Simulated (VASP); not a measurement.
The system is Ag4O3.

```
Ag O
1.0
     4.87367    0.00000    0.00000
     0.00000    4.87367    0.00000
     0.00000    0.00000    4.87367
Ag O
4 3
Direct
  0.72069 0.72069 0.72069
  0.27931 0.27931 0.72069
  0.27931 0.72069 0.27931
  0.72069 0.27931 0.27931
  0.00000 0.00000 0.50000
  0.50000 0.00000 0.00000
  0.00000 0.50000 0.00000
```

The cell was generated, and may not be a known phase.

| Property | Result |
| --- | --- |
| Program | VASP 6.6.1 |
| Task | relaxation of cell and atoms |
| Functional | PBE |
| Potentials or basis | VASP PAW PBE potentials, release 64 (Ag, O) |
| Cutoff | 600 eV |
| k mesh | 8 × 8 × 8 |
| Occupations | gaussian, width 0.1 eV |
| Spin | no spin polarisation |

At the start: pressure -3.0 GPa; volume 16.54 Å³/atom.

**Question.** Where does the relaxation end?

**Answer.** Over 9 steps the energy falls by 12.8 meV/atom and the volume is 15.57 Å³/atom (-5.8 %); space group P-43m (No. 215, to 0.1 Å) before and after.

Step by step:
```tsv
step	energy change (eV)	largest force (eV/Å)	pressure (GPa)	volume (Å³)
1	0.0000	0.0962	-2.95	115.76
2	-0.0449	0.3441	0.51	110.73
3	-0.0453	0.3232	0.20	111.13
4	-0.0638	0.2714	0.19	110.41
5	-0.0887	0.0010	0.55	108.25
6	-0.0890	0.0458	0.49	108.53
7	-0.0890	0.0339	0.52	108.46
8	-0.0886	0.0356	-0.61	109.69
9	-0.0899	0.0028	0.00	109.00
```

Final structure:
```
Ag O
1.0
     4.77689    0.00000    0.00000
     0.00000    4.77689    0.00000
     0.00000    0.00000    4.77689
Ag O
4 3
Direct
  0.71279 0.71279 0.71279
  0.28721 0.28721 0.71279
  0.28721 0.71279 0.28721
  0.71279 0.28721 0.28721
  0.00000 0.00000 0.50000
  0.50000 0.00000 0.00000
  0.00000 0.50000 0.00000
```

Run time: the PBE cell relaxation behind this (7 atoms in its input) needed 14 min of wall time on one MPI rank of Intel Xeon 8481C. Command: `mpirun -np 1 vasp_std > vasp.out`. The host was shared, so the time is rough.
